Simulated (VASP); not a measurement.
# O: single point with r2SCAN

Crystal: O.

```
O
1.0
     0.00000    2.14197    2.14197
     2.14197    0.00000    2.14197
     2.14197    2.14197    0.00000
O
2
Cartesian
  0.0000 0.0000 0.0000
  1.0710 1.0710 1.0710
```

```
Program                : VASP 6.6.1
Task                   : single point
Functional             : r2SCAN
Potentials or basis    : VASP PAW PBE potentials, release 64 (O)
Cutoff                 : 520 eV
k mesh                 : 13 × 13 × 13
Occupations            : fermi-dirac, width 0.1 eV
Spin                   : no spin polarisation
Dipole correction      : no
Further INCAR settings : ALGO = Normal; EDIFF = 1e-07; NBANDS = 13
```

* Pressure: 6.9 GPa
* Band gap on the k mesh: zero (bands 6 and 7 overlap by 1.24 eV)

Levels at points of the mesh, in eV from the Fermi level:
| k point | band 2 | band 3 | band 4 | band 5 | band 6 | band 7 | band 8 | band 9 | band 10 | band 11 |
| --- | --- | --- | --- | --- | --- | --- | --- | --- | --- | --- |
| (0.00, 0.00, 0.00) | -14.37 | -4.35 | -4.35 | -4.35 | -0.79 | -0.79 | -0.79 | 10.37 | 24.94 | 24.94 |

It took 32 s on 1 thread of Intel Xeon 8481C, with other jobs on the host, peak memory 0.14 GiB.

Caveat: the cell stands under pressure; the PAW data sets were made with another functional, which shifts forces and pressure a little.
